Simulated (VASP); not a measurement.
# PtS2 (P-3m1) in VASP: notebook

The runs below take PtS2 through single point, with PBE+D4, revPBE+D4, RPBE+D4.

Program: VASP 6.6.1. These are calculated values, not measurements. Logs are shortened: lines on timing, memory, paths and dates and some standing lists are left out, and cuts for length are marked.

### Step 1. The cell of the first run

It takes space group P-3m1 (No. 164, trigonal). The conventional cell has a = 3.583 Å, b = 3.583 Å, c = 4.595 Å, α = 90.00°, β = 90.00°, γ = 120.00°. Pt (site symmetry -3m) has 6 S at 2.39 Å within 3.2 Å. Within 3.2 Å of S (site symmetry 3m) lie 3 Pt at 2.39 Å and 6 S at 3.01 to 3.17 Å.

### Step 2. Single point, PBE+D4 (17.03 Å³/atom)

INCAR

```
SYSTEM = PtS2
ALGO = Normal
EDIFF = 1E-6
ENCUT = 500
GGA = PE
GGA_COMPAT = .False.
ISIF = 2
ISMEAR = 0
IVDW = 13
LASPH = .True.
LCHARG = .False.
LREAL = .False.
LWAVE = .False.
NBANDS = 18
NELM = 120
PREC = Accurate
SIGMA = 0.05
```

KPOINTS

```
k-points
0
Gamma
  8 8 6
  0 0 0
```

POSCAR

```
PtS2
1.0
    3.5829679057      0.0000000001      0.0000000000
   -1.7914839529      3.1029412272      0.0000000000
    0.0000000000      0.0000000000      4.5952283963
Pt S
1 2
Direct
    0.0000000000      0.0000000000      0.0000000000
    0.3333333333      0.6666666667      0.2619106343
    0.6666666667      0.3333333333      0.7380893657
```

Potentials or basis: VASP PAW PBE potentials, release 64 (Pt, S).

Launch:

```console
cat potpaw_PBE.64/Pt/POTCAR potpaw_PBE.64/S/POTCAR > POTCAR
mpirun -np 1 vasp_std > vasp.out
```

OUTCAR:

```text
SYSTEM = PtS2
   EDIFF = 1E-6
   ENCUT = 500
   GGA = PE
   ISIF = 2
   ISMEAR = 0
   IVDW = 13
   LASPH = .True.
   LREAL = .False.
   NELM = 120
   PREC = Accurate

 ion  position               nearest neighbor table
   1  0.000  0.000  0.000-   2 2.39   3 2.39   2 2.39   3 2.39   3 2.39   2 2.39
   2  0.333  0.667  0.262-   1 2.39   1 2.39   1 2.39
   3  0.667  0.333  0.738-   1 2.39   1 2.39   1 2.39

  LATTYP: Found a hexagonal cell.
 ALAT       =     3.5829679057
 C/A-ratio  =     1.2825201110

  Lattice vectors:

 A1 = (   3.5829679057,   0.0000000001,   0.0000000000)
 A2 = (  -1.7914839529,   3.1029412272,   0.0000000000)
 A3 = (   0.0000000000,   0.0000000000,   4.5952283963)

Analysis of symmetry for initial positions (statically):
=====================================================================
 Subroutine PRICEL returns:
 Original cell was already a primitive cell.

 Routine SETGRP: Setting up the symmetry group for a
 hexagonal supercell.

 Subroutine GETGRP returns: Found 12 space group operations
 (whereof 12 operations were pure point group operations)
 out of a pool of 24 trial point group operations.

The static configuration has the point symmetry D_3d.

Analysis of symmetry for dynamics (positions and initial velocities):
=====================================================================
 Subroutine PRICEL returns:
 Original cell was already a primitive cell.

 Routine SETGRP: Setting up the symmetry group for a
 hexagonal supercell.

 Subroutine GETGRP returns: Found 12 space group operations
 (whereof 12 operations were pure point group operations)
 out of a pool of 24 trial point group operations.

The dynamic configuration has the point symmetry D_3d.

 Subroutine INISYM returns: Found 12 space group operations
 (whereof 12 operations are pure point group operations),
 and found     1 'primitive' translations

----------------------------------------------------------------------------------------

                                     Primitive cell

  volume of cell :      51.0885

  direct lattice vectors                    reciprocal lattice vectors
     3.582967906  0.000000000  0.000000000     0.279098230  0.161137438  0.000000000
    -1.791483953  3.102941227  0.000000000    -0.000000000  0.322274876  0.000000000
     0.000000000  0.000000000  4.595228396     0.000000000  0.000000000  0.217617040

  length of vectors
     3.582967906  3.582967906  4.595228396     0.322274876  0.322274876  0.217617040

[... 84 lines left out ...]
   EDIFFG = 0.1E-04   stopping-criterion for IOM
   NSW    =      0    number of steps for IOM
   IBRION =     -1    ionic relax: 0-MD 1-quasi-New 2-CG
   NFREE  =      0    steps in history (QN), initial steepest desc. (CG)
   ISIF   =      2    stress and relaxation
   ISYM   =      2    0-nonsym 1-usesym 2-fastsym
   POTIM  = 0.5000    time-step for ionic-motion
   TEBEG  =    0.0;   TEEND  =   0.0 temperature during run
   PSTRESS=    0.0 pullay stress
   NELECT =      22.0000    total number of electrons
   NUPDOWN=      -1.0000    fix difference up-down
   EMIN   =  10.00;   EMAX   =-10.00  energy-range for DOS
   EFERMI =   0.00;   METHOD = LEGACY
   ISMEAR =     0;   SIGMA  =   0.05  broadening in eV -4-tet -1-fermi 0-gaus
   EFERMI_NEDOS =   21; number of points for ismear=-14 and -15
   IALGO  =     38    algorithm
   IMIX   =      4    mixing-type and parameters
     AMIX     =   0.40;   BMIX     =  1.00
     AMIX_MAG =   1.60;   BMIX_MAG =  1.00
  volume/ion in A,a.u.               =      17.03       114.92
  Fermi-wavevector in a.u.,A,eV,Ry     =   1.236254  2.336182 20.794125  1.528325
  Thomas-Fermi vector in A             =   2.370870
   LORBIT       =      0    0 simple, 1 ext, 2 COOP (PROOUT), +10 PAW based schemes
   GGA     = PE    functional components
   LHFCALC =     F    Hartree Fock is set to
   AEXX    =    0.0000 exact exchange contribution
   IVDW    =    13    specifies the selected vdW correction
   LEPSILON=     F    determine dielectric tensor
   LRPA    =     F    only Hartree local field effects (RPA)
 non-spin polarized calculation
 Gauss-broadening in eV      SIGMA  =   0.05
  energy-cutoff  :      500.00
  volume of cell :       51.09
 maximum number of plane-waves:      1331
 NGX is ok and might be reduce to    28

 number of electron      21.9999996 magnetization

 Free energy of the ion-electron system (eV)
  ---------------------------------------------------
  ext. energy  EPLUGINS =         0.00000000
  ---------------------------------------------------
  free energy    TOTEN  =       -15.29394569 eV

  energy without entropy =      -15.29363753  energy(sigma->0) =      -15.29379161

 E-fermi :   8.2682     XC(G=0): -11.1366

 val. band max:        8.0073922998   @ k =   0.0000   0.1250   0.1667
 cond. band min:       8.2893923248   @ k =   0.0000   0.0000   0.0000
 fundamental gap:      0.2820000250
 Fermi energy:         8.2681710284

 k-point     1 :       0.0000    0.0000    0.0000
  band No.  band energies     occupation
      1      -7.8790      2.00000
      2      -4.3168      2.00000
      3       0.4663      2.00000
      4       1.0552      2.00000
      5       1.0552      2.00000
      6       3.9237      2.00000
[... 481 lines left out ...]
      5       1.8948      2.00000
      6       2.8346      2.00000
[... 10 lines left out ...]
     17      16.4728      0.00000
     18      17.6271      0.00000

 [... further k-points ...]

------------------------ aborting loop because EDIFF is reached ----------------------------------------

  DFT-D4 for vdW energy calculation

  Edisp (eV):   -1.41511

  FORCE on cell =-STRESS in cart. coord.  units (eV):
  Direction    XX          YY          ZZ          XY          YZ          ZX
  --------------------------------------------------------------------------------------
  -------------------------------------------------------------------------------------
  Total       0.08397     0.08397     0.18138     0.00000    -0.00000    -0.00000
  in kB       2.63350     2.63350     5.68824     0.00000    -0.00000    -0.00000
  external pressure =        3.65 kB  Pullay stress =        0.00 kB

 VOLUME and BASIS-vectors are now :
 -----------------------------------------------------------------------------
  energy-cutoff  :      500.00
  volume of cell :       51.09
      direct lattice vectors                 reciprocal lattice vectors
     3.582967906  0.000000000  0.000000000     0.279098230  0.161137438  0.000000000
    -1.791483953  3.102941227  0.000000000    -0.000000000  0.322274876  0.000000000
     0.000000000  0.000000000  4.595228396     0.000000000  0.000000000  0.217617040

 POSITION                                       TOTAL-FORCE (eV/Angst)
 -----------------------------------------------------------------------------------
      0.00000      0.00000      0.00000         0.000000      0.000000      0.000000
     -0.00000      2.06863      1.20354        -0.000000      0.000000     -0.035523
      1.79148      1.03431      3.39169         0.000000     -0.000000      0.035523
 -----------------------------------------------------------------------------------
    total drift:                                0.000000     -0.000000      0.000000

  FREE ENERGIE OF THE ION-ELECTRON SYSTEM (eV)
  ---------------------------------------------------
  free  energy   TOTEN  =       -16.7090601615 eV

  energy  without entropy=      -16.7087519996  energy(sigma->0) =      -16.70890608
```

stdout:

```text
POSCAR found type information on POSCAR PtS
 POSCAR found :  2 types and       3 ions
 scaLAPACK will be used
 LDA part: xc-table for (Slater+PW92), standard interpolation
 POSCAR, INCAR and KPOINTS ok, starting setup
 FFT: planning ... GRIDC
 FFT: planning ... GRID_SOFT
 FFT: planning ... GRID
 WAVECAR not read
 entering main loop
```

It took 48 s on 1 thread of AMD EPYC (Zen 3), shared host; peak memory 0.17 GiB.

Results:

```yaml
Free_energy: -16.7091 eV
Pressure: 0.4 GPa
Largest_force: 0.036 eV/Å
Band_gap_on_the_k_mesh: 0.02 eV (least direct gap 0.93 eV)
Dispersion_energy_per_atom: -0.472 eV
```

Forces on the atoms (eV/Å):
```
Pt   0.000  0.000  0.000
S    0.000  0.000 -0.036
S    0.000  0.000  0.036
```

Caveat: the smearing spreads over this small gap; spin-orbit coupling is left out, which moves the levels of the heavy elements. A k mesh can miss the band edges.

### Step 3. Single point, PBE+D4 (17.03 Å³/atom)

INCAR

```
SYSTEM = PtS2
PREC = Accurate ; ENCUT = 500
EDIFF = 1E-6 ; ISMEAR = 0
SIGMA = 0.05 ; LREAL = .FALSE.
LASPH = .TRUE. ; NELM = 120
ALGO = Normal ; ISIF = 2
LWAVE = .FALSE. ; LCHARG = .TRUE.
GGA = PE ; IVDW = 13
LELF = .TRUE. ; LVHAR = .TRUE.
NBANDS = 18 ; GGA_COMPAT = .FALSE.
```

KPOINTS

```
regular mesh
0
G
  8 8 6
  0 0 0
```

POSCAR

```
PtS2
1.0
    3.5849922667      0.0000000001      0.0000000000
   -1.7924961335      3.1046943753      0.0000000000
    0.0000000000      0.0000000000      4.5889358648
Pt S
1 2
Direct
    0.0000000000      0.0000000000      0.0000000000
    0.3333333333      0.6666666667      0.2618688175
    0.6666666667      0.3333333333      0.7381311825
```

Potentials or basis: VASP PAW PBE potentials, release 64 (Pt, S).

Launch:

```console
cat potpaw_PBE.64/Pt/POTCAR potpaw_PBE.64/S/POTCAR > POTCAR
mpirun -np 1 vasp_std > vasp.out
```

OUTCAR:

```text
SYSTEM = PtS2
   PREC = Accurate
   ENCUT = 500
   EDIFF = 1E-6
   ISMEAR = 0
   LREAL = .FALSE.
   LASPH = .TRUE.
   NELM = 120
   ISIF = 2
   GGA = PE
   IVDW = 13

 ion  position               nearest neighbor table
   1  0.000  0.000  0.000-   2 2.39   3 2.39   3 2.39   2 2.39   3 2.39   2 2.39
   2  0.333  0.667  0.262-   1 2.39   1 2.39   1 2.39
   3  0.667  0.333  0.738-   1 2.39   1 2.39   1 2.39

  LATTYP: Found a hexagonal cell.
 ALAT       =     3.5849922667
 C/A-ratio  =     1.2800406593

  Lattice vectors:

[... 696 lines left out ...]
  DFT-D4 for vdW energy calculation

  Edisp (eV):   -1.41548

  FORCE on cell =-STRESS in cart. coord.  units (eV):
  Direction    XX          YY          ZZ          XY          YZ          ZX
  --------------------------------------------------------------------------------------
  -------------------------------------------------------------------------------------
  Total       0.06184     0.06184     0.20969    -0.00000     0.00000    -0.00000
  in kB       1.93969     1.93969     6.57761    -0.00000     0.00000    -0.00000
  external pressure =        3.49 kB  Pullay stress =        0.00 kB

 VOLUME and BASIS-vectors are now :
 -----------------------------------------------------------------------------
  energy-cutoff  :      500.00
  volume of cell :       51.08
      direct lattice vectors                 reciprocal lattice vectors
     3.584992267  0.000000000  0.000000000     0.278940630  0.161046448  0.000000000
    -1.792496134  3.104694375  0.000000000    -0.000000000  0.322092895  0.000000000
     0.000000000  0.000000000  4.588935865     0.000000000  0.000000000  0.217915445

 POSITION                                       TOTAL-FORCE (eV/Angst)
 -----------------------------------------------------------------------------------
      0.00000      0.00000      0.00000         0.000000      0.000000      0.000000
     -0.00000      2.06980      1.20170        -0.000000      0.000000     -0.027081
      1.79250      1.03490      3.38724         0.000000     -0.000000      0.027081
 -----------------------------------------------------------------------------------
    total drift:                               -0.000000      0.000000     -0.000000

  FREE ENERGIE OF THE ION-ELECTRON SYSTEM (eV)
  ---------------------------------------------------
  free  energy   TOTEN  =       -16.7088799745 eV

  energy  without entropy=      -16.7085661481  energy(sigma->0) =      -16.70872306
```

Wall time 21 s (1 thread of Intel Xeon 8481C, shared host); peak memory 0.2 GiB.

Results:

```
Free energy                : -16.7089 eV
Pressure                   : 0.3 GPa
Largest force              : 0.027 eV/Å
Band gap on the k mesh     : 0.02 eV (least direct gap 0.92 eV)
Dispersion energy per atom : -0.472 eV
```

Forces in eV/Å, atoms in the order of the input:
```
Pt   0.000  0.000  0.000
S    0.000  0.000 -0.027
S    0.000  0.000  0.027
```

Stress tensor (GPa, compression positive):
```
0.19 0.00 0.00
0.00 0.19 0.00
0.00 0.00 0.66
```

Levels at points of the mesh, in eV from the valence-band top:
```csv
k point,band 7,band 8,band 9,band 10,band 11,band 12,band 13,band 14,band 15,band 16
"(0.00, 0.00, 0.00)",-4.37,-2.61,-1.74,-1.74,0.00,0.94,0.94,3.37,4.91,7.23
"(0.50, 0.00, 0.00)",-4.29,-4.26,-3.73,-3.65,-3.11,0.59,2.23,5.19,6.25,7.06
"(0.00, 0.00, 0.50)",-4.44,-3.43,-2.34,-2.34,-1.67,2.16,2.16,5.22,6.63,6.63
"(0.50, 0.00, 0.50)",-3.77,-3.76,-3.38,-3.30,-1.62,0.55,1.51,4.74,5.07,7.64
```

Caveat: spin-orbit coupling is left out, which moves the levels of the heavy elements. A k mesh can miss the band edges.

(Continued in part 2 of 2.)

The gap in the log of VASP goes by the Fermi energy; the results here count the filled bands.